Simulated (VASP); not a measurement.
# LaSi3S3 (R-3m) in VASP: notebook, part 2 of 2

VASP 6.6.1. Earlier steps stand in the parts before.

**3. Single point, PBE**

This run uses another cell than the first one, of 19.78 Å³/atom.

Contents of INCAR:

```
SYSTEM = LaSi3S3
  PREC = Accurate
  ENCUT = 500
  EDIFF = 1E-6
  ISMEAR = 0
  SIGMA = 0.1
  LREAL = .False.
  LASPH = .True.
  NELM = 200
  ALGO = Normal
  ISIF = 2
  LWAVE = .False.
  LCHARG = .True.
  GGA = PE
  LELF = .True.
  LVHAR = .True.
  NBANDS = 30
  GGA_COMPAT = .False.
  LMAXMIX = 6
```

Contents of KPOINTS:

```
Automatic mesh
0
Gamma
  6 6 6
  0 0 0
```

Contents of POSCAR:

```
LaSi3S3
1.0
    2.6348670164      1.5212411812      5.7562748011
   -2.6348670164      1.5212411812      5.7562748011
    0.0000000000     -3.0424823623      5.7562748011
La Si S
1 3 3
Direct
    0.5000000000      0.5000000000      0.5000000000
    0.5000000000      0.5000000000      0.0000000000
    0.0000000000      0.5000000000      0.5000000000
    0.5000000000      0.0000000000      0.5000000000
    0.7846425958      0.7846425958      0.7846425958
    0.2153574042      0.2153574042      0.2153574042
    0.0000000000      0.0000000000      0.0000000000
```

Potentials or basis: VASP PAW PBE potentials, release 64 (La, Si, S).

The run is started by

```console
cat potpaw_PBE.64/La/POTCAR potpaw_PBE.64/Si/POTCAR potpaw_PBE.64/S/POTCAR > POTCAR
mpirun -np 1 vasp_std > vasp.out
```

OUTCAR:

```text
SYSTEM = LaSi3S3
   PREC = Accurate
   ENCUT = 500
   EDIFF = 1E-6
   ISMEAR = 0
   LREAL = .False.
   LASPH = .True.
   NELM = 200
   ISIF = 2
   GGA = PE

 ion  position               nearest neighbor table
   1  0.500  0.500  0.500-   6 3.16   5 3.16   6 3.16   6 3.16   5 3.16   5 3.16   2 3.26   2 3.26
                             4 3.26   3 3.26   3 3.26   4 3.26
   2  0.500  0.500  0.000-   5 2.54   6 2.54   3 2.63   4 2.63   4 2.63   3 2.63   7 2.63   7 2.63
                             1 3.26   1 3.26
   3  0.000  0.500  0.500-   5 2.54   6 2.54   2 2.63   7 2.63   7 2.63   2 2.63   4 2.63   4 2.63
                             1 3.26   1 3.26
   4  0.500  0.000  0.500-   5 2.54   6 2.54   2 2.63   7 2.63   2 2.63   7 2.63   3 2.63   3 2.63
                             1 3.26   1 3.26
   5  0.785  0.785  0.785-   2 2.54   3 2.54   4 2.54   1 3.16   1 3.16   1 3.16
   6  0.215  0.215  0.215-   2 2.54   3 2.54   4 2.54   1 3.16   1 3.16   1 3.16
   7  0.000  0.000  0.000-   3 2.63   4 2.63   3 2.63   4 2.63   2 2.63   2 2.63

  LATTYP: Found a trigonal (rhomboedric) cell.
 ALAT       =     6.5108677234
 COS(alpha) =     0.6724559964

  Lattice vectors:

 A1 = (   2.6348670164,   1.5212411812,   5.7562748011)
 A2 = (  -2.6348670164,   1.5212411812,   5.7562748011)
 A3 = (   0.0000000000,  -3.0424823623,   5.7562748011)

Analysis of symmetry for initial positions (statically):
=====================================================================
 Subroutine PRICEL returns:
 Original cell was already a primitive cell.

 Routine SETGRP: Setting up the symmetry group for a
 trigonal (rhombohedral) supercell.

 Subroutine GETGRP returns: Found 12 space group operations
 (whereof 12 operations were pure point group operations)
 out of a pool of 12 trial point group operations.

The static configuration has the point symmetry D_3d.

Analysis of symmetry for dynamics (positions and initial velocities):
=====================================================================
[... 139 lines left out ...]
     AMIX     =   0.40;   BMIX     =  1.00
     AMIX_MAG =   1.60;   BMIX_MAG =  1.00
  volume/ion in A,a.u.               =      19.78       133.46
  Fermi-wavevector in a.u.,A,eV,Ry     =   1.091238  2.062141 16.201832  1.190801
  Thomas-Fermi vector in A             =   2.227479
   LORBIT       =      0    0 simple, 1 ext, 2 COOP (PROOUT), +10 PAW based schemes
   GGA     = PE    functional components
   LHFCALC =     F    Hartree Fock is set to
   AEXX    =    0.0000 exact exchange contribution
   IVDW    =     0    specifies the selected vdW correction
   LEPSILON=     F    determine dielectric tensor
   LRPA    =     F    only Hartree local field effects (RPA)
 non-spin polarized calculation
 Gauss-broadening in eV      SIGMA  =   0.10
  energy-cutoff  :      500.00
  volume of cell :      138.44
 maximum number of plane-waves:      3538
   NGX = 23   NGY = 23   NGZ = 23

 number of electron      40.9999998 magnetization

 Free energy of the ion-electron system (eV)
  ---------------------------------------------------
  ext. energy  EPLUGINS =         0.00000000
  ---------------------------------------------------
  free energy    TOTEN  =       -35.95403270 eV

  energy without entropy =      -35.93769260  energy(sigma->0) =      -35.94586265

 E-fermi :   7.9794     XC(G=0): -10.1398

 val. band max:        7.9640791919   @ k =   0.5000   0.1667   0.0000
 cond. band min:       7.9923146375   @ k =  -0.3333   0.3333   0.1667
 fundamental gap:      0.0282354457
 Fermi energy:         7.9793962168

 k-point     1 :       0.0000    0.0000    0.0000
  band No.  band energies     occupation
      1     -25.4657      2.00000
      2      -9.3089      2.00000
      3      -9.2065      2.00000
      4      -9.2065      2.00000
      5      -7.2857      2.00000
      6      -5.4123      2.00000
[... 781 lines left out ...]
     29       9.5986      0.00000
     30       9.7507      0.00000

 [... further k-points ...]
[... 5 lines left out ...]
  --------------------------------------------------------------------------------------
  -------------------------------------------------------------------------------------
  Total       -0.0120408     -0.0120408     -0.0262414      0.0000000     -0.0000000      0.0000000
  in kB       -0.1393528     -0.1393528     -0.3037024      0.0000000     -0.0000000      0.0000000
  external PRESSURE =      -0.1941360 kB  Pullay stress =       0.0000000 kB

 VOLUME and BASIS-vectors are now :
 -----------------------------------------------------------------------------
  energy-cutoff  :      500.00
  volume of cell :      138.44
      direct lattice vectors                 reciprocal lattice vectors
     2.634867016  1.521241181  5.756274801     0.189762898  0.109559660  0.057907821
    -2.634867016  1.521241181  5.756274801    -0.189762898  0.109559660  0.057907821
     0.000000000 -3.042482362  5.756274801     0.000000000 -0.219119320  0.057907821

 POSITION                                       TOTAL-FORCE (eV/Angst)
 -----------------------------------------------------------------------------------
      0.00000      0.00000      8.63441        -0.000000      0.000000      0.000000
      0.00000      1.52124      5.75627         0.000000      0.000000      0.000000
     -1.31743     -0.76062      5.75627         0.000000      0.000000      0.000000
      1.31743     -0.76062      5.75627         0.000000      0.000000      0.000000
      0.00000      0.00000     13.54986         0.000000      0.000000      0.019634
      0.00000      0.00000      3.71897         0.000000     -0.000000     -0.019634
      0.00000      0.00000      0.00000         0.000000      0.000000      0.000000
 -----------------------------------------------------------------------------------
    total drift:                                0.000000      0.000000     -0.000000

  FREE ENERGIE OF THE ION-ELECTRON SYSTEM (eV)
  ---------------------------------------------------
  free  energy   TOTEN  =       -35.9540327041 eV

  energy  without entropy=      -35.9376926047  energy(sigma->0) =      -35.94586265
```

stdout:

```text
POSCAR found type information on POSCAR LaSiS
 POSCAR found :  3 types and       7 ions
 scaLAPACK will be used
 LDA part: xc-table for (Slater+PW92), standard interpolation
 POSCAR, INCAR and KPOINTS ok, starting setup
 FFT: planning ... GRIDC
 FFT: planning ... GRID_SOFT
 FFT: planning ... GRID
 WAVECAR not read
 entering main loop
```

Run time: 3.3 min. Hardware: 1 thread of Intel Xeon 8481C, shared host; peak memory 0.4 GiB.

Results:

```yaml
Free_energy: -35.9540 eV
Pressure: 0.0 GPa
Largest_force: 0.020 eV/Å
Band_gap_on_the_k_mesh: zero (an odd number of electrons rules out a gap without spin polarisation)
```

Forces on the atoms (eV/Å):
```
La   0.000  0.000  0.000
Si   0.000  0.000  0.000
Si   0.000  0.000  0.000
Si   0.000  0.000  0.000
S    0.000  0.000  0.020
S    0.000  0.000 -0.020
S    0.000  0.000  0.000
```

Caveat: spin-orbit coupling is left out, which moves the levels of the heavy elements; an odd number of electrons without spin polarisation forces a metal; a magnetic or distorted state may lie lower.

**4. Single point, PBE**

This run uses another cell than the first one, of 19.79 Å³/atom.

Contents of INCAR:

```
  ALGO = Normal
  EDIFF = 1E-6
  ENCUT = 500
  GGA = PE
  GGA_COMPAT = False
  ISIF = 2
  ISMEAR = 0
  LASPH = True
  LCHARG = False
  LMAXMIX = 6
  LREAL = False
  LWAVE = False
  NBANDS = 30
  NELM = 200
  PREC = Accurate
  SIGMA = 0.1
```

Contents of KPOINTS:

```
k-points
0
Gamma
  6 6 6
```

Contents of POSCAR:

```
LaSi3S3
1.0
    2.6354120630      1.5215558640      5.7578301468
   -2.6354120630      1.5215558640      5.7578301468
    0.0000000000     -3.0431117280      5.7578301468
La Si S
1 3 3
Direct
    0.5000000000      0.5000000000      0.5000000000
    0.5000000000      0.5000000000      0.0000000000
    0.0000000000      0.5000000000      0.5000000000
    0.5000000000      0.0000000000      0.5000000000
    0.7847217131      0.7847217131      0.7847217131
    0.2152782869      0.2152782869      0.2152782869
    0.0000000000      0.0000000000      0.0000000000
```

The run is started by

```console
cat potpaw_PBE.64/La/POTCAR potpaw_PBE.64/Si/POTCAR potpaw_PBE.64/S/POTCAR > POTCAR
mpirun -np 1 vasp_std > vasp.out
```

Run time: 2.9 min. Hardware: 1 thread of Intel Xeon 8481C, shared host; peak memory 0.4 GiB.

It converged, with:

- Free energy: -35.9541 eV
- Pressure: -0.1 GPa
- Largest force: 0.005 eV/Å
- Band gap on the k mesh: zero (an odd number of electrons rules out a gap without spin polarisation)

Forces on the atoms (eV/Å):
```
La   0.000  0.000  0.000
Si   0.000  0.000  0.000
Si   0.000  0.000  0.000
Si   0.000  0.000  0.000
S    0.000  0.000  0.005
S    0.000  0.000 -0.005
S    0.000  0.000  0.000
```

Levels at points of the mesh, in eV from the Fermi level:
| k point | band 18 | band 19 | band 20 | band 21 | band 22 | band 23 | band 24 | band 25 |
| --- | --- | --- | --- | --- | --- | --- | --- | --- |
| (0.00, 0.00, 0.00) | -3.30 | -2.94 | -1.33 | 1.08 | 1.08 | 1.42 | 1.46 | 1.48 |
| (0.50, 0.00, 0.00) | -1.83 | -1.11 | -0.54 | -0.49 | 0.38 | 0.91 | 1.08 | 1.25 |
| (0.50, 0.50, 0.00) | -2.18 | -1.91 | -1.46 | -0.94 | 0.61 | 0.97 | 1.11 | 1.39 |
| (0.50, 0.50, 0.50) | -2.28 | -1.53 | -1.53 | -0.06 | -0.06 | 1.46 | 1.48 | 1.48 |

Caveat: spin-orbit coupling is left out, which moves the levels of the heavy elements; an odd number of electrons without spin polarisation forces a metal; a magnetic or distorted state may lie lower.

**5. Single point, PBE**

This run uses another cell than the first one, of 21.90 Å³/atom.

Contents of INCAR:

```
PREC = Accurate ; ENCUT = 500
EDIFF = 1E-6 ; ISMEAR = 0
SIGMA = 0.2 ; LREAL = False
LASPH = True ; NELM = 200
ALGO = Normal ; ISIF = 2
LWAVE = False ; LCHARG = True
GGA = PE ; LELF = True
LVHAR = True ; NBANDS = 30
GGA_COMPAT = False ; LMAXMIX = 6
```

Contents of KPOINTS:

```
regular mesh
0
Gamma
  4 4 4
```

Contents of POSCAR:

```
LaSi3S3
1.0
    3.3242350236      1.9192479857      4.0053532142
   -3.3242350236      1.9192479857      4.0053532142
    0.0000000000     -3.8384959714      4.0053532142
La Si S
1 3 3
Direct
    0.0000000000      0.0000000000      0.0000000000
    0.0000000000      0.5000000000      0.5000000000
    0.5000000000      0.5000000000      0.0000000000
    0.5000000000      0.0000000000      0.5000000000
    0.5000000000      0.0000000000      0.0000000000
    0.0000000000      0.0000000000      0.5000000000
    0.0000000000      0.5000000000      0.0000000000
```

The run is started by

```console
cat potpaw_PBE.64/La/POTCAR potpaw_PBE.64/Si/POTCAR potpaw_PBE.64/S/POTCAR > POTCAR
mpirun -np 1 vasp_std > vasp.out
```

It took 63 s on 1 thread of Intel Xeon 8481C, shared host; peak memory 0.28 GiB.

It converged, with:

```yaml
Free_energy: -34.4167 eV
Pressure: 0.3 GPa
Band_gap_on_the_k_mesh: zero (an odd number of electrons rules out a gap without spin polarisation)
```

Stress tensor (GPa, compression positive):
```
0.34 0.00 0.00
0.00 0.34 0.00
0.00 0.00 0.13
```

Levels at points of the mesh, in eV from the Fermi level:
| k point | band 18 | band 19 | band 20 | band 21 | band 22 | band 23 |
| --- | --- | --- | --- | --- | --- | --- |
| (0.00, 0.00, 0.00) | -1.50 | -0.94 | -0.94 | 1.71 | 1.85 | 1.85 |
| (0.50, 0.00, 0.00) | -1.02 | -0.99 | -0.61 | 0.00 | 0.18 | 0.64 |
| (0.50, 0.50, 0.00) | -1.31 | -1.22 | -0.35 | -0.10 | 0.18 | 0.21 |
| (0.50, 0.50, 0.50) | -0.71 | -0.71 | -0.60 | -0.20 | -0.20 | 0.72 |

Caveat: spin-orbit coupling is left out, which moves the levels of the heavy elements; an odd number of electrons without spin polarisation forces a metal; a magnetic or distorted state may lie lower.

**6. The runs side by side**

```csv
cell,k mesh,smearing,gap on the mesh (eV),pressure (GPa),largest force (eV/Å)
"a = 6.286 Å, angles 49.8°, 7 atoms, atomic positions A",6 × 6 × 6,gaussian 0.1 eV,none,1.8,0.02
"a = 6.511 Å, angles 47.7°, 7 atoms, atomic positions B",6 × 6 × 6,gaussian 0.1 eV,none,0.0,0.02
"a = 6.513 Å, angles 47.7°, 7 atoms, atomic positions C",6 × 6 × 6,gaussian 0.1 eV,none,-0.1,-
"a = 5.548 Å, angles 73.6°, 7 atoms, atomic positions D",4 × 4 × 4,gaussian 0.2 eV,none,0.3,-
```

Alike in all rows: task single point; level PBE; potentials or basis VASP PAW PBE potentials, release 64 (La, Si, S); no spin polarisation; cutoff (eV) 500.

Caveats: spin-orbit coupling is left out, which moves the levels of the heavy elements; an odd number of electrons without spin polarisation forces a metal; a magnetic or distorted state may lie lower; the stress differs along the axes, from -0 to 5 GPa (at least some runs).

Absolute energies hang on the potentials; compare differences alone.

The gap in the log of VASP goes by the Fermi energy; the results here count the filled bands.